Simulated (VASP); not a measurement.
A run of VASP 6.6.1:

INCAR

```
PREC     = Accurate       # precision mode
ENCUT    = 500            # plane-wave cutoff, eV
EDIFF    = 1E-6           # SCF threshold, eV
ISMEAR   = 0              # smearing method
SIGMA    = 0.01           # smearing width, eV
LREAL    = F              # projectors in reciprocal space
LASPH    = T              # aspherical terms in the spheres
NELM     = 120            # most SCF steps
ALGO     = Normal         # electronic algorithm
ISIF     = 2              # what is computed and relaxed
LWAVE    = F              # write WAVECAR
LCHARG   = F              # write CHGCAR
GGA      = PS             # functional
NBANDS   = 15             # bands
GGA_COMPAT= F
```

KPOINTS

```
Automatic mesh
0
Gamma
  6 6 6
```

File POSCAR:

```
KCl
1.0
    3.0588520295      3.0588520295      0.0000000000
   -3.0588520295      3.0588520295      0.0000000000
    0.0000000000      3.0588520295      3.1587329121
K Cl
1 1
Direct
    0.0000000000      0.0000000000      0.0000000000
    0.5000000000      0.5000000000      0.0000000000
```

Potentials or basis: VASP PAW PBE potentials, release 64 (K_sv, Cl).

Launch:

```console
$ cat potpaw_PBE.64/K_sv/POTCAR potpaw_PBE.64/Cl/POTCAR > POTCAR
$ mpirun -np 1 vasp_std > vasp.out
```

Hardware: 1 thread of AMD EPYC 7R13, with other jobs on the host.

Problem. Estimate the wall time of this run.

Solution. Wall time 38 s on 1 thread of AMD EPYC 7R13, on a shared host, peak memory 0.18 GiB. Counts: scf iterations 13, k points 30.
